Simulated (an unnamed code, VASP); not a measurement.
## Two plane-wave programs on Au

```
CELL_PARAMETERS angstrom
1.52421 -2.76041 0.00000
1.52421 2.76041 0.00000
0.00000 0.00000 5.28462
ATOMIC_POSITIONS crystal
Au 0.66533 0.33467 0.25000
Au 0.33467 0.66533 0.75000
```

Change from the starting cell: strain +0.080 along x and y, +0.080 along z, atoms carried along.

Alike in both runs: task single point; functional PBEsol; k mesh 20 × 20 × 10; occupations gaussian, width 0.15 eV; no spin polarisation.

|  | VASP | unnamed code |
| --- | --- | --- |
| version | VASP 6.6.1 | unnamed code |
| potentials or method | VASP PAW PBE potentials, release 64 (Au) | scalar-relativistic, plane waves, PAW |
| plane-wave cutoff (eV) | 520 | 420 |
| valence electrons in the cell | 22 | 38 |

```tsv
	VASP	unnamed code	unnamed code less VASP
gap on the k mesh at the Fermi level (eV)	none	none	-
pressure (GPa)	-20.9	-20.8	+0.03
traceless stress, the component that is largest in VASP (GPa)	0.87	0.88	+0.004
rms of the force components (eV/Å)	0.013	0.013	+0.0001
```

VASP's potentials were made for PBE, not for PBEsol. Atom by atom the forces differ by 0.000 eV/Å (rms over components). A gap of «none» marks a metal or a gap that the smearing closes. VASP's potentials hold 22 valence electrons a cell and the unnamed code's 38, so a difference there can come from the potentials and not from the codes.

Neither program's run includes spin-orbit coupling.

Cost of the runs:

- unnamed code: 16 s of wall time on 1 thread of an Intel Xeon 6975P-C (Granite Rapids), started by `dft run input.yaml --threads 1 --pin off --max-ram 2560MiB --backend cpu --events-out ev --progress --plain --runs-dir out`.

Each time is that of a single run on a shared host, so it is rough. A run may also have computed things that aren't shown. The unnamed code was a development build.
